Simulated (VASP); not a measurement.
A run of VASP 6.6.1 is set up as follows.

File INCAR:

```
  PREC = Accurate
  ENCUT = 520
  EDIFF = 1E-7
  ISMEAR = 0
  SIGMA = 0.01
  LREAL = False
  LASPH = True
  NELM = 100
  ALGO = Normal
  ISIF = 2
  LWAVE = False
  LCHARG = False
  GGA = PE
  NBANDS = 22
```

File KPOINTS:

```
regular mesh
0
Gamma
  12 12 12
```

The input POSCAR:

```
MgSnO2
1.0
    1.5856308450      0.9154643952      6.1955020442
   -1.5856308450      0.9154643952      6.1955020442
    0.0000000000     -1.8309287904      6.1955020442
Mg Sn O
1 1 2
Direct
    0.0000000000      0.0000000000      0.0000000000
    0.5000000000      0.5000000000      0.5000000000
    0.6093066134      0.6093066134      0.6093066134
    0.3906933866      0.3906933866      0.3906933866
```

Potentials or basis: VASP PAW PBE potentials, release 64 (Mg, Sn_d, O).

Command:

```sh
$ cat potpaw_PBE.64/Mg/POTCAR potpaw_PBE.64/Sn_d/POTCAR potpaw_PBE.64/O/POTCAR > POTCAR
$ mpirun -np 1 vasp_std > vasp.out
```

Q: What does it give for the largest force?

A: 0.083 eV/Å.

Q: Estimate the band gap on the k mesh.

A: 0.18 eV.

Q: What does it give for the pressure?

A: -0.1 GPa.

Stress tensor (GPa, compression positive):
```
-0.38  0.00  0.00
 0.00 -0.38  0.00
 0.00  0.00  0.51
```

Caveat: semilocal functionals underestimate gaps, and a narrow one can read as zero; spin-orbit coupling is left out, which moves the levels of the heavy elements. A k mesh can miss the band edges.

Time and hardware: the PBE single point behind this (4 atoms in its input) took 6 min of wall time on one MPI rank of AMD EPYC 9R45 (Zen 5). The host was shared with other jobs, which can slow a run.
